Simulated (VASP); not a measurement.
Here is a VASP 6.6.1 calculation.

File INCAR:

```
ALGO = Normal
DIPOL = 0.5 0.5 0.366
EDIFF = 1E-6
ENCUT = 400
GGA = PS
GGA_COMPAT = F
IDIPOL = 3
ISIF = 2
ISMEAR = 0
IVDW = 12
LASPH = T
LCHARG = F
LDIPOL = T
LREAL = F
LWAVE = F
NBANDS = 20
NELM = 120
NELMDL = -8
PREC = Accurate
SIGMA = 0.04
```

KPOINTS

```
k-points
0
Gamma
  12 12 1
```

Contents of POSCAR:

```
MoS2
1.0
    3.2647955827      0.0000000000      0.0000000000
   -1.6323977914      2.8273959127      0.0000000000
    0.0000000000      0.0000000000     25.9200000000
S Mo
2 1
Direct
    0.6666666667      0.3333333333      0.3079247829
    0.6666666667      0.3333333333      0.4245896523
    0.3333333333      0.6666666667      0.3663789144
```

Potentials or basis: VASP PAW PBE potentials, release 64 (S, Mo_sv).

The run is started by

```bash
$ cat potpaw_PBE.64/S/POTCAR potpaw_PBE.64/Mo_sv/POTCAR > POTCAR
$ mpirun -np 1 vasp_std > vasp.out
```

(1) What does it give for the band gap on the k mesh?

(2) What does it give for the dispersion energy per atom?

Results:

(1) 0.93 eV (least direct gap 1.38 eV).

(2) -0.229 eV.

Timing: the PBEsol+D3(BJ) single point behind this (3 atoms in its input) took 2.8 min of wall time on one MPI rank of Intel Xeon 8481C. The host was shared, so the time is rough.
